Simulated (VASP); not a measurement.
Wanted: the native input for a VASP 6.6.1 run.

```yaml
Task: single point
Functional: PBEsol
Potentials_or_basis: VASP PAW PBE potentials, release 64 (Ga_d, Sb)
Cutoff: 500 eV
k_mesh: 6 × 6 × 6
Occupations: gaussian, width 0.02 eV
Spin: no spin polarisation
Dipole_correction: no
Further_INCAR_settings: ALGO = Normal; EDIFF = 1e-06; NBANDS = 16
```

The structure of GaSb lies in POSCAR:

```
GaSb
1.0
    0.0000000000      2.9748531336      2.9748531336
    2.9748531336      0.0000000000      2.9748531336
    2.9748531336      2.9748531336      0.0000000000
Ga Sb
1 1
Direct
    0.0000000000      0.0000000000      0.0000000000
    0.2500000000      0.2500000000      0.2500000000
```

These files were run (other wordings do the same):

INCAR

```
PREC = Accurate
ENCUT = 500
EDIFF = 1E-6
ISMEAR = 0
SIGMA = 0.02
LREAL = F
LASPH = T
NELM = 120
ALGO = Normal
ISIF = 2
LWAVE = F
LCHARG = F
GGA = PS
NBANDS = 16
GGA_COMPAT = F
```

KPOINTS

```
regular mesh
0
Gamma
  6 6 6
```

Potentials or basis: VASP PAW PBE potentials, release 64 (Ga_d, Sb).

The run is started by

```bash
$ cat potpaw_PBE.64/Ga_d/POTCAR potpaw_PBE.64/Sb/POTCAR > POTCAR
$ mpirun -np 1 vasp_std > vasp.out
```

It gave:

```json
{"Pressure": "5.1 GPa", "Band gap on the k mesh": "0.53 eV (least direct gap 0.60 eV)"}
```

Caveat: the cell stands under pressure; semilocal functionals underestimate gaps, and a narrow one can read as zero; the PAW data sets were made with another functional, which shifts forces and pressure a little; spin-orbit coupling is left out, which moves the levels of the heavy elements.

Wall time 14 s on 1 thread of Intel Xeon 8481C (shared host), peak memory 0.18 GiB.
